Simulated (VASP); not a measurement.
Input of a VASP 6.6.1 run:

The input POSCAR:

```
Rb
1.0
   -2.8025000000      2.8025000000      2.8025000000
    2.8025000000     -2.8025000000      2.8025000000
    2.8025000000      2.8025000000     -2.8025000000
Rb
1
Direct
    0.0000000000      0.0000000000      0.0000000000
```

The input INCAR.step1:

```
SYSTEM = Rb
ALGO = Normal
EDIFF = 1E-5
EDIFFG = -0.005
ENCUT = 550
GGA = PE
GGA_COMPAT = .FALSE.
IBRION = 2
ISIF = 3
ISMEAR = 1
LASPH = .TRUE.
LCHARG = .FALSE.
LREAL = .FALSE.
LWAVE = .TRUE.
NELM = 120
NELMIN = 4
NSW = 100
PREC = Accurate
SIGMA = 0.1
```

INCAR.step2

```
SYSTEM = Rb
ALGO = Normal
EDIFF = 1E-7
EDIFFG = -0.01
ENCUT = 550
GGA_COMPAT = .FALSE.
IBRION = 2
ISIF = 3
ISMEAR = 1
ISTART = 1
LASPH = .TRUE.
LCHARG = .FALSE.
LMIXTAU = .TRUE.
LREAL = .FALSE.
LWAVE = .FALSE.
METAGGA = R2SCAN
NELM = 120
NELMIN = 4
NSW = 60
PREC = Accurate
SIGMA = 0.1
```

File KPOINTS:

```
k-points
0
G
  6 6 6
  0 0 0
```

Potentials or basis: VASP PAW PBE potentials, release 64 (Rb_sv).

Launch:

```bash
$ cat potpaw_PBE.64/Rb_sv/POTCAR > POTCAR
$ cp INCAR.step1 INCAR
$ mpirun -np 1 vasp_std > vasp.out
$ cp INCAR.step2 INCAR
$ mpirun -np 1 vasp_std > vasp.out
```

**Question.** Predict the relaxed volume.

**Answer.** 95.69 Å³/atom.

**Question.** What does it give for the space group after relaxing (to 0.1 Å)?

**Answer.** Im-3m (No. 229).

Step by step:
| step | energy change (eV) | largest force (eV/Å) | pressure (GPa) | volume (Å³) |
| --- | --- | --- | --- | --- |
| 1 | 0.0000 | 0.0000 | 0.25 | 88.04 |
| 2 | -0.0024 | 0.0000 | 0.18 | 89.82 |
| 3 | -0.0056 | 0.0000 | 0.02 | 95.07 |
| 4 | -0.0056 | 0.0000 | 0.00 | 95.69 |

Caveat: the PAW data sets were made with another functional, which shifts forces and pressure a little. Zero-point motion and thermal expansion aren't in these numbers.

Run time: the r2SCAN cell relaxation behind this needed 6.1 min of wall time on one MPI rank of Intel Xeon 8481C. The host was shared with other jobs, which can slow a run.
